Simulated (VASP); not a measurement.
**Zn33S31 (a cell with a defect): single point with PBEsol**

Zn33S31 (a cell with a defect):

```
Zn S
1.0
    10.71254    0.00000    0.00000
     0.00000   10.71254    0.00000
     0.00000    0.00000   10.71254
Zn S
33 31
Direct
  0.00046 0.00106 0.00052
  0.00162 0.00220 0.49846
  0.00163 0.49898 0.00170
  0.00296 0.50047 0.49996
  0.49839 0.00220 0.00169
  0.49990 0.00354 0.49996
  0.49990 0.50047 0.00303
  0.47461 0.47517 0.47468
  0.62716 0.62764 0.62721
  0.24940 0.24999 0.00040
  0.24792 0.24850 0.49861
  0.24822 0.75154 0.00163
  0.24660 0.75028 0.50009
  0.75094 0.24879 0.00164
  0.74969 0.24717 0.50009
  0.75005 0.75064 0.00291
  0.77195 0.77251 0.47787
  0.24941 0.00091 0.24948
  0.24822 0.00216 0.75102
  0.24792 0.49912 0.24800
  0.24660 0.50060 0.74977
  0.75095 0.00216 0.24829
  0.75005 0.00341 0.75012
  0.74969 0.50060 0.24667
  0.77199 0.47833 0.77207
  0.00032 0.25000 0.24946
  0.00157 0.24880 0.75101
  0.00157 0.75153 0.24829
  0.00283 0.75063 0.75012
  0.49854 0.24851 0.24799
  0.50001 0.24718 0.74976
  0.50002 0.75028 0.24667
  0.47780 0.77251 0.77202
  0.12475 0.12533 0.12482
  0.12463 0.12521 0.62483
  0.12463 0.62535 0.12470
  0.12444 0.62531 0.62480
  0.62476 0.12521 0.12470
  0.62474 0.12503 0.62481
  0.62473 0.62531 0.12451
  0.37449 0.37507 0.12478
  0.37310 0.37366 0.62743
  0.37444 0.87530 0.12468
  0.37334 0.87635 0.62220
  0.87470 0.37503 0.12466
  0.87576 0.37393 0.62218
  0.87494 0.87552 0.12501
  0.87619 0.87677 0.62735
  0.37450 0.12529 0.37456
  0.37444 0.12520 0.87480
  0.37310 0.62793 0.37316
  0.37334 0.62270 0.87584
  0.87472 0.12520 0.37451
  0.87492 0.12552 0.87499
  0.87577 0.62270 0.37341
  0.87620 0.62786 0.87627
  0.12470 0.37507 0.37456
  0.12460 0.37503 0.87478
  0.12461 0.87530 0.37451
  0.12493 0.87552 0.87501
  0.62735 0.37367 0.37317
  0.62212 0.37392 0.87583
  0.62213 0.87635 0.37341
  0.62727 0.87677 0.87627
```

- Program: VASP 6.6.1
- Task: single point
- Functional: PBEsol
- Potentials or basis: VASP PAW PBE potentials, release 64 (Zn, S)
- Cutoff: 400 eV
- k mesh: 1 × 1 × 1, shifted
- Occupations: fermi-dirac, width 0.05 eV
- Spin: no spin polarisation
- Dipole correction: no
- Charge: 2
- Further INCAR settings: LREAL = Auto; ALGO = Normal; EDIFF = 1e-06; NBANDS = 329; ISYM = -1; NELECT = 580.0

```yaml
Largest_force: 0.007 eV/Å
```

Forces on the atoms (eV/Å):
```
Zn  -0.002 -0.004 -0.001
Zn  -0.003 -0.004  0.002
Zn  -0.003  0.001 -0.003
Zn  -0.002  0.001  0.001
Zn   0.002 -0.004 -0.003
Zn   0.002 -0.001  0.002
Zn   0.001  0.000 -0.002
Zn  -0.002  0.001 -0.001
Zn   0.001  0.001  0.001
Zn   0.000  0.000  0.000
Zn   0.001  0.002  0.000
Zn   0.001 -0.001 -0.001
Zn  -0.002  0.000  0.001
Zn  -0.001  0.001 -0.001
Zn   0.000 -0.002  0.001
Zn   0.000  0.000 -0.001
Zn  -0.002  0.001  0.006
Zn   0.000  0.000  0.000
Zn   0.001 -0.001  0.000
Zn   0.001  0.000  0.001
Zn  -0.002  0.002  0.000
Zn   0.000 -0.001  0.001
Zn   0.000 -0.001  0.001
Zn   0.000  0.002 -0.002
Zn   0.000  0.007 -0.001
Zn   0.000  0.000  0.000
Zn  -0.001  0.001  0.000
Zn  -0.001  0.000  0.001
Zn  -0.001  0.000  0.001
Zn   0.000  0.001  0.001
Zn   0.002 -0.003  0.001
Zn   0.002  0.000 -0.003
Zn   0.006  0.001 -0.002
S    0.001  0.002  0.001
S   -0.002 -0.001  0.001
S   -0.002  0.001 -0.002
S    0.000  0.000  0.000
S    0.001 -0.002 -0.002
S   -0.001 -0.001  0.000
S    0.000  0.001  0.000
S   -0.001 -0.001  0.000
S    0.002  0.004  0.003
S    0.001  0.001  0.000
S    0.000  0.001 -0.005
S    0.001  0.001  0.000
S    0.001 -0.001 -0.006
S   -0.001  0.000  0.000
S    0.000 -0.001  0.004
S   -0.001  0.000 -0.001
S    0.002 -0.001  0.000
S    0.002  0.004  0.004
S   -0.002 -0.006  0.001
S    0.000 -0.001  0.001
S    0.001  0.000  0.000
S    0.001 -0.006 -0.002
S    0.000  0.004  0.000
S    0.000 -0.001 -0.001
S   -0.001  0.001  0.001
S   -0.001  0.000  0.001
S    0.000  0.000 -0.001
S    0.005  0.003  0.003
S   -0.006 -0.001  0.002
S   -0.005  0.001  0.000
S    0.005 -0.001 -0.001
```

Levels at points of the mesh, in eV from the Fermi level:
| k point | band 287 | band 288 | band 289 | band 290 | band 291 | band 292 | band 293 | band 294 |
| --- | --- | --- | --- | --- | --- | --- | --- | --- |
| (0.25, 0.25, 0.25) | -1.47 | -1.43 | -1.10 | -1.10 | 1.07 | 1.24 | 1.24 | 2.06 |

Run time: 8.2 min on 1 thread of AMD EPYC 9R45 96-Core Processor (Zen 5) (shared host), peak memory 0.74 GiB.

Caveat: the cell carries a net charge on a neutralising background, which shifts energy and pressure; the cell is charged against a uniform background, so pressure and absolute levels hang on convention; the PAW data sets were made with another functional, which shifts forces and pressure a little.
